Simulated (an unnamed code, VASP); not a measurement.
Ba3B2: VASP beside the unnamed code

```
Ba B
1.0
    -2.02609    3.33835    7.26942
     2.02609   -3.33835    7.26942
     2.02609    3.33835   -7.26942
Ba B
3 2
Direct
  0.85589 0.35589 0.50000
  0.14411 0.64411 0.50000
  0.50000 0.50000 0.00000
  0.11684 0.00000 0.11684
  0.88316 0.00000 0.88316
```

Alike in both runs: task relaxation of cell and atoms; functional PBE; k mesh 6 × 6 × 6; occupations gaussian, width 0.1 eV; no spin polarisation.

```csv
,VASP,unnamed code
version,VASP 6.6.1,unnamed code
potentials or method,"VASP PAW PBE potentials, release 64 (Ba_sv, B)","scalar-relativistic, plane waves, PAW"
plane-wave cutoff (eV),600,420
valence electrons in the cell,36,36
```

The unnamed code gave:

| Item | Value |
| --- | --- |
| gap on the k mesh at the Fermi level, each at its own relaxed structure (eV) | none |
| relaxed volume (Å³/atom) | 39.17 |
| relaxed length of the cell vector where the two differ most in proportion (Å) | 8.233 |

Q: Estimate VASP's values.

A: gap on the k mesh at the Fermi level, each at its own relaxed structure (eV): none; relaxed volume (Å³/atom): 39.93; relaxed length of the cell vector where the two differ most in proportion (Å): 8.295.

A gap of «none» marks a metal or a gap that the smearing closes.

Spin-orbit coupling is off throughout.

How long it took:

- unnamed code: 15 s of wall time on 1 thread of an AMD EPYC 9R45 (Zen 5), started by `dft run input.yaml --threads 1 --pin off --max-ram 2560MiB --backend cpu --events-out ev --progress --plain --runs-dir out`.

Each time is that of a single run on a host shared with other jobs, which can slow it. The unnamed code's time covers its whole relaxation, of 4 steps. The unnamed code was a development build.
